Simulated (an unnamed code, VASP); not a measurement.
# SnS2 in VASP and in the unnamed code

Contents of POSCAR:

```
SnS2
1.0
    3.5362917087      0.0000000000      0.0000000000
   -1.7681458544      3.0625184549      0.0000000000
    0.0000000000      0.0000000000      5.7591035504
Sn S
1 2
Direct
    0.0000000000      0.0000000000      0.0000000000
    0.3333333333      0.6666666667      0.2597739110
    0.6666666667      0.3333333333      0.7402260890
```

The input INCAR.step1:

```
SYSTEM = SnS2
PREC = Accurate
ENCUT = 400
EDIFF = 1E-5
ISMEAR = 0
SIGMA = 0.01
LREAL = .FALSE.
LASPH = .TRUE.
NELM = 120
ALGO = Normal
ISIF = 2
LWAVE = .TRUE.
LCHARG = .FALSE.
GGA = PE
NBANDS = 20
GGA_COMPAT = .FALSE.
```

The input INCAR.step2:

```
SYSTEM = SnS2
PREC = Accurate
ENCUT = 400
EDIFF = 1E-6
ISMEAR = 0
SIGMA = 0.01
LREAL = .FALSE.
LASPH = .TRUE.
NELM = 120
ALGO = Normal
ISIF = 2
LWAVE = .FALSE.
LCHARG = .FALSE.
GGA = PE
LHFCALC = .TRUE.
HFSCREEN = 0.2079
PRECFOCK = Normal
ISTART = 1
NBANDS = 20
GGA_COMPAT = .FALSE.
```

File KPOINTS:

```
regular mesh
0
G
  6 6 4
  0 0 0
```

Input for the unnamed code:

```yaml
crystal:
  lattice:
    - [3.5362917087, 0.0, 0.0]
    - [-1.7681458544, 3.0625184549, 0.0]
    - [0.0, 0.0, 5.7591035504]
  atoms:
    - { symbol: Sn, position: [0.0, 0.0, 0.0] }
    - { symbol: S, position: [0.3333333333, 0.6666666667, 0.259773911] }
    - { symbol: S, position: [0.6666666667, 0.3333333333, 0.740226089] }
kpoints:
  mp_grid: { grid: [6, 6, 4] }
  band_path:
    path:
      - [0.0, 0.0, 0.0]
      - [0.5, 0.0, 0.0]
      - [0.3333333333, 0.3333333333, 0.0]
      - [0.0, 0.0, 0.5]
      - [0.5, 0.0, 0.5]
      - [0.3333333333, 0.3333333333, 0.5]
      - [0.0, -0.5, 0.25]
      - [0.0, 0.143229, -0.151042]
      - [0.0, 0.453125, 0.338542]
    npoints: 1
hamiltonian:
  xc: hse06
scf:
  occupations: { method: fixed }
  n_extra_bands: 4
output:
  forces: true
  stress: true
  eigenvalues: true
```

Change from the starting cell: hydrostatic strain -3.4%.

Alike in both runs: task single point; functional HSE06; k mesh 6 × 6 × 4; no spin polarisation.

```csv
,VASP,unnamed code
version,VASP 6.6.1,unnamed code
potentials or method,"VASP PAW PBE potentials, release 64 (Sn_d, S)","plane waves, PAW"
plane-wave cutoff (eV),400,420
occupations,"gaussian, width 0.01 eV",fixed
valence electrons in the cell,26,26
```

```tsv
	VASP	unnamed code	unnamed code less VASP
gap on the k mesh at the Fermi level (eV)	2.37	2.37	+0.003
pressure (GPa)	5.7	5.9	+0.24
traceless stress, the component that is largest in VASP (GPa)	-3.31	-3.32	-0.005
rms of the force components (eV/Å)	0.122	0.115	-0.0071
```

Atom by atom the forces differ by 0.007 eV/Å (rms over components). The unnamed code's warnings: stress exchange threshold loose, stress scf threshold loose.

Run times:

- unnamed code: 43 s of wall time on 4 threads of an Arm Neoverse V1, started by `dft run input.yaml --threads 4 --pin off --max-ram 5529MiB --backend cpu --events-out ev --progress --plain --runs-dir out`.

Each run was timed once on a shared host, so it is rough. A time includes anything else that the run computed. The unnamed code was a development build.
